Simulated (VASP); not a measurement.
# Cl (I4_1/amd) in VASP: single point with PBEsol

Aim: the single point of Cl with PBEsol.

Program: VASP 6.6.1. These are calculated values, not measurements. Logs are shortened: lines on timing, memory, paths and dates and some standing lists are left out, and cuts for length are marked.

### 1 The cell of the first run

The structure is tetragonal, space group I4_1/amd (No. 141). Conventional cell: a = 7.829 Å, b = 7.829 Å, c = 2.218 Å, α = 90.00°, β = 90.00°, γ = 90.00°. Cl (site symmetry -4m2) has 2 Cl at 2.22 Å within 2.9 Å.

### 2 Single point, PBEsol

File INCAR:

```
ALGO     = Normal         # electronic algorithm
EDIFF    = 1E-6           # SCF threshold, eV
ENCUT    = 500            # plane-wave cutoff, eV
GGA      = PS             # functional
GGA_COMPAT= F            
ISIF     = 2              # what is computed and relaxed
ISMEAR   = 0              # smearing method
LASPH    = T              # aspherical terms in the spheres
LCHARG   = F              # write CHGCAR
LREAL    = F              # projectors in reciprocal space
LWAVE    = F              # write WAVECAR
NBANDS   = 14             # bands
NELM     = 120            # most SCF steps
PREC     = Accurate       # precision mode
SIGMA    = 0.1            # smearing width, eV
```

File KPOINTS:

```
k-points
0
Gamma
  6 6 6
```

File POSCAR:

```
Cl
1.0
   -3.9142602099      3.9142602099      1.1092461288
    3.9142602099     -3.9142602099      1.1092461288
    3.9142602099      3.9142602099     -1.1092461288
Cl
2
Direct
    0.0000000000      0.0000000000      0.0000000000
    0.7500000000      0.2500000000      0.5000000000
```

Potentials or basis: VASP PAW PBE potentials, release 64 (Cl).

Command:

```sh
> cat potpaw_PBE.64/Cl/POTCAR > POTCAR
> mpirun -np 1 vasp_std > vasp.out
```

OUTCAR:

```text
EDIFF = 1E-6
   ENCUT = 500
   GGA = PS
   ISIF = 2
   ISMEAR = 0
   LASPH = T
   LREAL = F
   NELM = 120
   PREC = Accurate

 ion  position               nearest neighbor table
   1  0.000  0.000  0.000-
   2  0.750  0.250  0.500-

  LATTYP: Found a body centered tetragonal cell.
 ALAT       =     7.8285204198
 C/A-ratio  =     0.2833858940

  Lattice vectors:

 A1 = (  -3.9142602099,   3.9142602099,   1.1092461288)
 A2 = (   3.9142602099,  -3.9142602099,   1.1092461288)
 A3 = (   3.9142602099,   3.9142602099,  -1.1092461288)

Analysis of symmetry for initial positions (statically):
=====================================================================
 Subroutine PRICEL returns:
 Original cell was already a primitive cell.

 Routine SETGRP: Setting up the symmetry group for a
 body centered tetragonal supercell.

 Subroutine GETGRP returns: Found 16 space group operations
 (whereof  8 operations were pure point group operations)
 out of a pool of 16 trial point group operations.

The static configuration has the point symmetry D_2d.
 The point group associated with its full space group is D_4h.

Analysis of symmetry for dynamics (positions and initial velocities):
=====================================================================
 Subroutine PRICEL returns:
 Original cell was already a primitive cell.

 Routine SETGRP: Setting up the symmetry group for a
 body centered tetragonal supercell.

 Subroutine GETGRP returns: Found 16 space group operations
 (whereof  8 operations were pure point group operations)
 out of a pool of 16 trial point group operations.

The dynamic configuration has the point symmetry D_2d.
 The point group associated with its full space group is D_4h.

 Subroutine INISYM returns: Found 16 space group operations
 (whereof  8 operations are pure point group operations),
 and found     1 'primitive' translations

----------------------------------------------------------------------------------------

                                     Primitive cell

  volume of cell :      67.9810

  direct lattice vectors                    reciprocal lattice vectors
    -3.914260210  3.914260210  1.109246129     0.000000000  0.127738059  0.450756588
     3.914260210 -3.914260210  1.109246129     0.127738059  0.000000000  0.450756588
     3.914260210  3.914260210 -1.109246129     0.127738059  0.127738059  0.000000000

  length of vectors
     5.645643715  5.645643715  5.645643715     0.468506684  0.468506684  0.180648895

[... 92 lines left out ...]
   NUPDOWN=      -1.0000    fix difference up-down
   EMIN   =  10.00;   EMAX   =-10.00  energy-range for DOS
   EFERMI =   0.00;   METHOD = LEGACY
   ISMEAR =     0;   SIGMA  =   0.10  broadening in eV -4-tet -1-fermi 0-gaus
   EFERMI_NEDOS =   21; number of points for ismear=-14 and -15
   IALGO  =     38    algorithm
   IMIX   =      4    mixing-type and parameters
     AMIX     =   0.40;   BMIX     =  1.00
     AMIX_MAG =   1.60;   BMIX_MAG =  1.00
  volume/ion in A,a.u.               =      33.99       229.38
  Fermi-wavevector in a.u.,A,eV,Ry     =   0.966767  1.826924 12.716524  0.934638
  Thomas-Fermi vector in A             =   2.096596
   LORBIT       =      0    0 simple, 1 ext, 2 COOP (PROOUT), +10 PAW based schemes
   GGA     = PS    functional components
   LHFCALC =     F    Hartree Fock is set to
   AEXX    =    0.0000 exact exchange contribution
   IVDW    =     0    specifies the selected vdW correction
   LEPSILON=     F    determine dielectric tensor
   LRPA    =     F    only Hartree local field effects (RPA)
 non-spin polarized calculation
 Gauss-broadening in eV      SIGMA  =   0.10
  energy-cutoff  :      500.00
  volume of cell :       67.98
 maximum number of plane-waves:      1752
 NGX is ok and might be reduce to    42

 number of electron      13.9999993 magnetization

 Free energy of the ion-electron system (eV)
  ---------------------------------------------------
  ext. energy  EPLUGINS =         0.00000000
  ---------------------------------------------------
  free energy    TOTEN  =        -3.66087695 eV

  energy without entropy =       -3.66087695  energy(sigma->0) =       -3.66087695

 E-fermi :  -0.7327     XC(G=0):  -6.9344

 val. band max:       -1.2699096013   @ k =  -0.1667  -0.3333   0.1667
 cond. band min:      -0.1299667200   @ k =  -0.3333   0.5000   0.3333
 fundamental gap:      1.1399428814
 Fermi energy:        -0.7327386476

 k-point     1 :       0.0000    0.0000    0.0000
  band No.  band energies     occupation
      1     -18.1469      2.00000
      2     -18.0017      2.00000
      3      -5.1776      2.00000
      4      -5.1776      2.00000
      5      -4.4282      2.00000
      6      -4.4282      2.00000
      7       3.8426      0.00000
      8       3.9761      0.00000
      9       3.9761      0.00000
     10       5.5217      0.00000
     11       7.1951      0.00000
     12      11.2168      0.00000
     13      11.2168      0.00000
     14      11.6679      0.00000
[... 377 lines left out ...]
      1     -13.2878      2.00000
      2     -13.2280      2.00000
      3      -9.0368      2.00000
      4      -8.9822      2.00000
      5      -1.6451      2.00000
      6      -1.6210      2.00000
      7      -1.2943      2.00000
      8      -1.2699      2.00000
      9       7.2139      0.00000
     10       7.2618      0.00000
     11       8.4275      0.00000
     12       8.5746      0.00000
     13      11.4930      0.00000
     14      12.7349      0.00000

 [... further k-points ...]

------------------------ aborting loop because EDIFF is reached ----------------------------------------

  FORCE on cell =-STRESS in cart. coord.  units (eV):
  Direction    XX          YY          ZZ          XY          YZ          ZX
  --------------------------------------------------------------------------------------
  -------------------------------------------------------------------------------------
  Total        0.0092113      0.0092113     -0.0953798      0.0000000     -0.0000000      0.0000000
  in kB        0.2170920      0.2170920     -2.2479144      0.0000000     -0.0000000      0.0000000
  external PRESSURE =      -0.6045768 kB  Pullay stress =       0.0000000 kB

 VOLUME and BASIS-vectors are now :
 -----------------------------------------------------------------------------
  energy-cutoff  :      500.00
  volume of cell :       67.98
      direct lattice vectors                 reciprocal lattice vectors
    -3.914260210  3.914260210  1.109246129     0.000000000  0.127738059  0.450756588
     3.914260210 -3.914260210  1.109246129     0.127738059  0.000000000  0.450756588
     3.914260210  3.914260210 -1.109246129     0.127738059  0.127738059  0.000000000

 POSITION                                       TOTAL-FORCE (eV/Angst)
 -----------------------------------------------------------------------------------
      0.00000      0.00000      0.00000         0.000000     -0.000000      0.000000
      0.00000      3.91426      0.55462        -0.000000      0.000000     -0.000000
 -----------------------------------------------------------------------------------
    total drift:                               -0.000000     -0.000000      0.000000

  FREE ENERGIE OF THE ION-ELECTRON SYSTEM (eV)
  ---------------------------------------------------
  free  energy   TOTEN  =        -3.6608769547 eV

  energy  without entropy=       -3.6608769547  energy(sigma->0) =       -3.66087695
```

stdout:

```text
POSCAR found type information on POSCAR Cl
 POSCAR found :  1 types and       2 ions
 scaLAPACK will be used
 -----------------------------------------------------------------------------
|                                                                             |
|                                                                             |
|     You enforced a specific xc type in the INCAR file but a different       |
|     I HOPE YOU KNOW WHAT YOU ARE DOING!                                     |
|                                                                             |
 -----------------------------------------------------------------------------

 LDA part: xc-table for (Slater+PW92), standard interpolation
 POSCAR, INCAR and KPOINTS ok, starting setup
 FFT: planning ... GRIDC
 FFT: planning ... GRID_SOFT
 FFT: planning ... GRID
 WAVECAR not read
 entering main loop
```

Wall time 53 s (1 thread of Intel Xeon 8481C, shared host); peak memory 0.23 GiB.

What came out:

| Item | Value |
| --- | --- |
| Free energy | -3.6609 eV |
| Pressure | -0.1 GPa |
| Band gap on the k mesh | zero (bands 7 and 8 overlap by 6.60 eV) |

Levels at points of the mesh, in eV from the Fermi level:
| k point | band 3 | band 4 | band 5 | band 6 | band 7 | band 8 | band 9 | band 10 |
| --- | --- | --- | --- | --- | --- | --- | --- | --- |
| (0.00, 0.00, 0.00) | -4.44 | -4.44 | -3.70 | -3.70 | 4.58 | 4.71 | 4.71 | 6.25 |
| (0.50, 0.00, 0.00) | -8.30 | -8.26 | -0.91 | -0.75 | -0.70 | -0.54 | 7.95 | 8.29 |
| (0.50, 0.50, 0.00) | -4.15 | -4.15 | -4.09 | -4.09 | 4.71 | 4.71 | 6.56 | 6.56 |
| (0.50, 0.50, 0.50) | -4.62 | -4.62 | -3.60 | -3.60 | 4.71 | 4.71 | 6.91 | 6.91 |

Caveat: the k points lie up to 0.49 Å⁻¹ apart, too coarse for converged energies and pressures of a metal; the PAW data sets were made with another functional, which shifts forces and pressure a little.

The gap in the log of VASP goes by the Fermi energy; the results here count the filled bands.